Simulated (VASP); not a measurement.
# Si8O in VASP: notebook

Si8O is run at these levels: PBE+D3(BJ); tasks: single point.

Program: VASP 6.6.1. These are calculated values, not measurements. Logs are shortened: lines on timing, memory, paths and dates and some standing lists are left out, and cuts for length are marked.

## (1) The cell of the first run

The cell holds a slab with vacuum, 9 atoms: a = 3.816 Å, b = 6.313 Å, c = 21.232 Å, α = 90.00°, β = 90.00°, γ = 90.00°.

## (2) Single point, PBE+D3(BJ), collinear spin, ferromagnetic start

Input file INCAR:

```
  PREC = Accurate
  ENCUT = 520
  EDIFF = 1E-7
  ISMEAR = 0
  SIGMA = 0.05
  LREAL = F
  LASPH = T
  NELM = 150
  ALGO = Normal
  ISIF = 2
  LWAVE = F
  LCHARG = F
  ISPIN = 2
  MAGMOM = 0 0 0 0 0 0 0 0 2
  LORBIT = 11
  LDIPOL = T
  IDIPOL = 3
  DIPOL = 0.5 0.5 0.313
  GGA = PE
  IVDW = 12
  NBANDS = 33
```

Input file KPOINTS:

```
Automatic mesh
0
Gamma
  7 4 1
```

Input file POSCAR:

```
Si8O
1.0
    3.8155170162      0.0000000000      0.0000000000
    0.0000000000      6.3129357571      0.0000000000
    0.0000000000      0.0000000000     21.2318711493
Si O
8 1
Direct
    0.0000000000      0.9369021391      0.1883960190
    0.0000000000      0.5630978609      0.1883960190
    0.5000000000      0.4369021391      0.2402729770
    0.5000000000      0.0630978609      0.2402729770
    0.5000000000      0.9332664458      0.3446595289
    0.5000000000      0.5667335542      0.3446595289
    0.0000000000      0.4266292824      0.3877129383
    0.0000000000      0.0733707176      0.3877129383
    0.1666666667      1.2599626157      0.4913307488
```

Potentials or basis: VASP PAW PBE potentials, release 64 (Si, O).

Launch:

```
> cat potpaw_PBE.64/Si/POTCAR potpaw_PBE.64/O/POTCAR > POTCAR
> mpirun -np 1 vasp_std > vasp.out
```

OUTCAR:

```text
PREC = Accurate
   ENCUT = 520
   EDIFF = 1E-7
   ISMEAR = 0
   LREAL = F
   LASPH = T
   NELM = 150
   ISIF = 2
   ISPIN = 2
   LORBIT = 11
   GGA = PE
   IVDW = 12
 IVDW          = 12

 ion  position               nearest neighbor table
   1  0.000  0.937  0.188-   4 2.34   4 2.34   2 2.36
   2  0.000  0.563  0.188-   3 2.34   3 2.34   1 2.36
   3  0.500  0.437  0.240-   2 2.34   2 2.34   4 2.36   6 2.36
   4  0.500  0.063  0.240-   1 2.34   1 2.34   3 2.36   5 2.36
   5  0.500  0.933  0.345-   8 2.29   8 2.29   6 2.31   4 2.36
   6  0.500  0.567  0.345-   7 2.29   7 2.29   5 2.31   3 2.36
   7  0.000  0.427  0.388-   8 2.23   6 2.29   6 2.29   9 2.52
   8  0.000  0.073  0.388-   7 2.23   5 2.29   5 2.29
   9  0.167  0.260  0.491-   7 2.52

  LATTYP: Found a simple orthorhombic cell.
 ALAT       =     3.8155170162
 B/A-ratio  =     1.6545426820
 C/A-ratio  =     5.5646118361

  Lattice vectors:

 A1 = (   3.8155170162,   0.0000000000,   0.0000000000)
 A2 = (   0.0000000000,   6.3129357571,   0.0000000000)
 A3 = (   0.0000000000,   0.0000000000,  21.2318711493)

Analysis of symmetry for initial positions (statically):
=====================================================================
 Subroutine PRICEL returns:
 Original cell was already a primitive cell.

 Routine SETGRP: Setting up the symmetry group for a
 simple orthorhombic supercell.

 Subroutine GETGRP returns: Found  1 space group operations
 (whereof  1 operations were pure point group operations)
 out of a pool of  8 trial point group operations.

The static configuration has the point symmetry C_1 .

Analysis of symmetry for dynamics (positions and initial velocities):
=====================================================================
 Subroutine PRICEL returns:
 Original cell was already a primitive cell.

 Routine SETGRP: Setting up the symmetry group for a
 simple orthorhombic supercell.

 Subroutine GETGRP returns: Found  1 space group operations
 (whereof  1 operations were pure point group operations)
 out of a pool of  8 trial point group operations.

The dynamic configuration has the point symmetry C_1 .

Analysis of structural, dynamic, and magnetic symmetry:
=====================================================================
 Subroutine PRICEL returns:
 Original cell was already a primitive cell.

 Routine SETGRP: Setting up the symmetry group for a
 simple orthorhombic supercell.

 Subroutine GETGRP returns: Found  1 space group operations
 (whereof  1 operations were pure point group operations)
 out of a pool of  8 trial point group operations.

The overall configuration has the point symmetry C_1 .

 Subroutine INISYM returns: Found  1 space group operations
 (whereof  1 operations are pure point group operations),
 and found     1 'primitive' translations

----------------------------------------------------------------------------------------

                                     Primitive cell

  volume of cell :     511.4145

  direct lattice vectors                    reciprocal lattice vectors
     3.815517016  0.000000000  0.000000000     0.262087679  0.000000000  0.000000000
     0.000000000  6.312935757  0.000000000     0.000000000  0.158404907  0.000000000
     0.000000000  0.000000000 21.231871149     0.000000000  0.000000000  0.047099005

  length of vectors
     3.815517016  6.312935757 21.231871149     0.262087679  0.158404907  0.047099005

  position of ions in fractional coordinates (direct lattice)
     0.000000000  0.936902139  0.188396019
     0.000000000  0.563097861  0.188396019
     0.500000000  0.436902139  0.240272977
     0.500000000  0.063097861  0.240272977
     0.500000000  0.933266446  0.344659529
     0.500000000  0.566733554  0.344659529
     0.000000000  0.426629282  0.387712938
     0.000000000  0.073370718  0.387712938
     0.166666667  0.259962616  0.491330749

  ion indices of the primitive-cell ions
   primitive index   ion index
                 1           1
                 2           2
                 3           3
                 4           4
                 5           5
                 6           6
[... 59 lines left out ...]
   ISPIN  =      2    spin polarized calculation?
   LNONCOLLINEAR =      F non collinear calculations
   LSORBIT =      F    spin-orbit coupling
   LASPH  =      T    aspherical Exc in radial PAW
   ENCUT  =  520.0 eV  38.22 Ry    6.18 a.u.   7.09 11.74 39.48*2*pi/ulx,y,z
   NELM   =    150;   NELMIN=  2; NELMDL= -5     # of ELM steps
   EDIFF  = 0.1E-06   stopping-criterion for ELM
   LREAL  =      F    real-space projection
   EDIFFG = 0.1E-05   stopping-criterion for IOM
   NSW    =      0    number of steps for IOM
   IBRION =     -1    ionic relax: 0-MD 1-quasi-New 2-CG
   NFREE  =      0    steps in history (QN), initial steepest desc. (CG)
   ISIF   =      2    stress and relaxation
   ISYM   =      2    0-nonsym 1-usesym 2-fastsym
   POTIM  = 0.5000    time-step for ionic-motion
   TEBEG  =    0.0;   TEEND  =   0.0 temperature during run
   PSTRESS=    0.0 pullay stress
   NELECT =      38.0000    total number of electrons
   NUPDOWN=      -1.0000    fix difference up-down
   EMIN   =  10.00;   EMAX   =-10.00  energy-range for DOS
   EFERMI =   0.00;   METHOD = LEGACY
   ISMEAR =     0;   SIGMA  =   0.05  broadening in eV -4-tet -1-fermi 0-gaus
   EFERMI_NEDOS =   21; number of points for ismear=-14 and -15
   IALGO  =     38    algorithm
   IMIX   =      4    mixing-type and parameters
     AMIX     =   0.40;   BMIX     =  1.00
     AMIX_MAG =   1.60;   BMIX_MAG =  1.00
  volume/ion in A,a.u.               =      56.82       383.47
  Fermi-wavevector in a.u.,A,eV,Ry     =   0.688248  1.300600  6.444882  0.473685
  Thomas-Fermi vector in A             =   1.768994
   LORBIT       =     11    0 simple, 1 ext, 2 COOP (PROOUT), +10 PAW based schemes
   GGA     = PE    functional components
   LHFCALC =     F    Hartree Fock is set to
   AEXX    =    0.0000 exact exchange contribution
   IVDW    =    12    specifies the selected vdW correction
   LEPSILON=     F    determine dielectric tensor
   LRPA    =     F    only Hartree local field effects (RPA)
 spin polarized calculation
 Gauss-broadening in eV      SIGMA  =   0.05
  energy-cutoff  :      520.00
  volume of cell :      511.41
 maximum number of plane-waves:     13806
   NGX = 15   NGY = 23   NGZ = 79

 dipolmoment           0.000000      0.000000     -0.095563 electrons x Angstroem

 number of electron      38.0000001 magnetization       0.1091921

 number of electron      38.0000000 magnetization      -0.5276500

 dipolmoment           0.000000      0.000000      0.331549 electrons x Angstroem

 Free energy of the ion-electron system (eV)
  ---------------------------------------------------
  ext. energy  EPLUGINS =         0.00000000
  ---------------------------------------------------
  free energy    TOTEN  =       -43.27106117 eV

  energy without entropy =      -43.26643597  energy(sigma->0) =      -43.26874857

 E-fermi :  -2.2127     XC(G=0):  -3.8741

 val. band max:       -2.2314977961   @ k =   0.0000   0.0000   0.0000
 cond. band min:      -2.1914214510   @ k =   0.4286  -0.2500   0.0000
 fundamental gap:      0.0400763452
 Fermi energy:        -2.2127349218

 spin component 1

 k-point     1 :       0.0000    0.0000    0.0000
  band No.  band energies     occupation
      1     -17.3993      1.00000
      2     -13.8735      1.00000
      3     -12.5256      1.00000
      4     -11.5456      1.00000
      5     -10.1208      1.00000
      6      -9.4046      1.00000
[... 499 lines left out ...]
     30       2.9476      0.00000
     31       3.0962      0.00000
 Fermi energy:        -2.2127349218

 spin component 2

 k-point     1 :       0.0000    0.0000    0.0000
  band No.  band energies     occupation
      1     -18.6102      1.00000
      2     -13.8581      1.00000
      3     -12.5135      1.00000
      4     -11.5234      1.00000
      5     -10.1015      1.00000
      6      -9.3877      1.00000
[... 499 lines left out ...]
     30       2.9579      0.00000
     31       3.1481      0.00000
 [bands above 31 left out]

------------------------ aborting loop because EDIFF is reached ----------------------------------------

 vacuum level on the upper side and lower side of the slab       (xc-potential included)         1.210        -1.218

 Edisp (eV)   -2.16447

 E8    (eV) :    -0.9295

  FORCE on cell =-STRESS in cart. coord.  units (eV):
  Direction    XX          YY          ZZ          XY          YZ          ZX
  --------------------------------------------------------------------------------------
  -------------------------------------------------------------------------------------
  Total       1.39332    -0.30359    -9.01955     0.01273     0.01276    -2.59810
  in kB       4.36504    -0.95111   -28.25678     0.03988     0.03996    -8.13943
  external pressure =       -8.28 kB  Pullay stress =        0.00 kB

 VOLUME and BASIS-vectors are now :
 -----------------------------------------------------------------------------
  energy-cutoff  :      520.00
  volume of cell :      511.41
      direct lattice vectors                 reciprocal lattice vectors
     3.815517016  0.000000000  0.000000000     0.262087679  0.000000000  0.000000000
     0.000000000  6.312935757  0.000000000     0.000000000  0.158404907  0.000000000
     0.000000000  0.000000000 21.231871149     0.000000000  0.000000000  0.047099005

 POSITION                                       TOTAL-FORCE (eV/Angst)
 -----------------------------------------------------------------------------------
      0.00000      5.91460      4.00000         0.030429     -0.731872      0.561451
      0.00000      3.55480      4.00000         0.029444      0.733138      0.567236
      1.90776      2.75814      5.10144         0.032545     -0.051603     -0.528959
      1.90776      0.39833      5.10144         0.027580      0.057813     -0.537658
      1.90776      5.89165      7.31777        -0.097341     -0.349197      0.046030
      1.90776      3.57775      7.31777        -0.102585      0.351130      0.015628
      0.00000      2.69328      8.23187         0.608533     -0.436055      1.770808
      0.00000      0.46318      8.23187         0.535072      0.408956      1.512231
      0.63592      1.64113     10.43187        -1.063677      0.017691     -3.406767
 -----------------------------------------------------------------------------------
    total drift:                               -0.000104     -0.000104      0.000077

  FREE ENERGIE OF THE ION-ELECTRON SYSTEM (eV)
  ---------------------------------------------------
  free  energy   TOTEN  =       -45.4355287537 eV

  energy  without entropy=      -45.4309035509  energy(sigma->0) =      -45.43321615

 vacuum level on the upper side and lower side of the slab         5.073         2.585

 total charge

# of ion       s       p       d       tot
------------------------------------------
    1        0.792   0.851   0.000   1.642
    2        0.792   0.851   0.000   1.642
    3        0.759   0.910   0.000   1.668
    4        0.759   0.909   0.000   1.668
    5        0.761   0.952   0.000   1.714
    6        0.761   0.953   0.000   1.714
    7        0.779   0.864   0.000   1.643
    8        0.782   0.864   0.000   1.647
    9        1.613   3.031   0.000   4.644
--------------------------------------------------
tot          7.798  10.184   0.000  17.983

 magnetization (x)

# of ion       s       p       d       tot
------------------------------------------
    1       -0.002   0.004   0.000   0.002
    2       -0.002   0.001   0.000  -0.001
    3        0.001   0.003   0.000   0.003
    4        0.001   0.003   0.000   0.004
    5        0.001  -0.001   0.000   0.000
    6        0.001  -0.001   0.000  -0.000
    7        0.002   0.032   0.000   0.034
    8        0.002   0.036   0.000   0.038
    9       -0.005  -0.617   0.000  -0.622
--------------------------------------------------
tot         -0.002  -0.539   0.000  -0.541
```

Run time: 11 min. Hardware: 1 thread of AMD EPYC 9R45 (Zen 5), shared host; peak memory 0.83 GiB.

What came out:

```
Free energy                                           : -45.4355 eV
Largest force                                         : 3.569 eV/Å
Net moment                                            : -0.53 μB per cell
Site moments                                          : Si +0.00, -0.00, +0.03, +0.04 (each value once); O -0.62 μB
Valence electrons inside the program's atomic spheres : Si 1.64, 1.67, 1.71, 1.65 (each value once); O 4.64
Dispersion energy per atom                            : -0.240 eV
```

Forces in eV/Å, atoms in the order of the input:
```
Si   0.030 -0.732  0.561
Si   0.029  0.733  0.567
Si   0.033 -0.052 -0.529
Si   0.028  0.058 -0.538
Si  -0.097 -0.349  0.046
Si  -0.103  0.351  0.016
Si   0.609 -0.436  1.771
Si   0.535  0.409  1.512
O   -1.064  0.018 -3.407
```

(Part 1 of 2 ends here.)
